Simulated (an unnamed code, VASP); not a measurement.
**One calculation of CoNiO2, two programs**

INCAR

```
SYSTEM = CoNiO2
ALGO = Normal
EDIFF = 1E-7
ENCUT = 520
GGA = PS
ISIF = 2
ISMEAR = -1
ISPIN = 2
LASPH = .True.
LCHARG = .False.
LMAXMIX = 4
LORBIT = 11
LREAL = .False.
LWAVE = .False.
MAGMOM = 1 2 0 0
NBANDS = 28
NELM = 150
PREC = Accurate
SIGMA = 0.05
```

The input KPOINTS:

```
k-points
0
Gamma
  9 9 6
  0 0 0
```

File POSCAR:

```
CoNiO2
1.0
    3.0143330000      0.0000000000      0.0000000000
    0.0000000000      3.0143330000      0.0000000000
    0.0000000000      0.0000000000      4.2222850000
Ni Co O
1 1 2
Direct
    0.0000000000      0.0000000000      0.0000000000
    0.5000000000      0.5000000000      0.5000000000
    0.0000000000      0.0000000000      0.5000000000
    0.5000000000      0.5000000000      0.0000000000
```

Contents of input.yaml:

```yaml
crystal:
  lattice:
    - [3.014333, 0.0, 0.0]
    - [0.0, 3.014333, 0.0]
    - [0.0, 0.0, 4.222285]
  atoms:
    - { symbol: Ni, position: [0.0, 0.0, 0.0], spin: 1.0 }
    - { symbol: Co, position: [0.5, 0.5, 0.5], spin: 2.0 }
    - { symbol: O, position: [0.0, 0.0, 0.5] }
    - { symbol: O, position: [0.5, 0.5, 0.0] }
hamiltonian:
  xc: pbesol
  pseudopotentials: { kind: paw }
magnetization:
  spin_polarized: true
kpoints:
  mp_grid: { grid: [9, 9, 6] }
scf:
  occupations: { method: fermi_dirac, width: 0.05 }
output:
  forces: true
  stress: true
  eigenvalues: true
```

Alike in both runs: task single point; functional PBEsol; k mesh 9 × 9 × 6; occupations fermi-dirac, width 0.05 eV; collinear spin.

|  | VASP | unnamed code |
| --- | --- | --- |
| version | VASP 6.6.1 | unnamed code |
| potentials or method | VASP PAW PBE potentials, release 64 (Ni, Co, O) | unnamed-code PAW |
| plane-wave cutoff (eV) | 520 | 420 |
| valence electrons in the cell | 31 | 47 |

```tsv
	VASP	unnamed code	unnamed code less VASP
gap on the k mesh at the Fermi level (eV)	none	none	-
pressure (GPa)	-12.4	-11.9	+0.43
traceless stress, the component that is largest in VASP (GPa)	1.03	1.08	+0.050
net moment per atom (μB)	1.12	1.14	+0.019
size of the moment on the site where the two differ most (μB)	2.50	2.43	-0.064
```

VASP's potentials were made for PBE, not for PBEsol. Site moments also hang on the region over which each program counts them. A gap of «none» marks a metal or a gap that the smearing closes. VASP's potentials hold 31 valence electrons a cell and the unnamed code's 47, so a difference there can come from the potentials and not from the codes.

Run times:

|  | VASP | unnamed code |
| --- | --- | --- |
| wall time | not given | 14 s |
| run on | 1 core | 1 thread |
| processor | Intel Xeon Platinum 8488C (Sapphire Rapids) | Intel Xeon at 2.3 GHz |
| launch command | `mpirun -np 1 vasp_std > vasp.out` | `dft run input.yaml --threads 1 --pin off --max-ram 3584MiB --backend cpu --events-out ev --progress --plain --runs-dir out` |

Each run was timed once on a shared host, so it is rough. A run may also have computed things that aren't shown. The unnamed code was a development build.
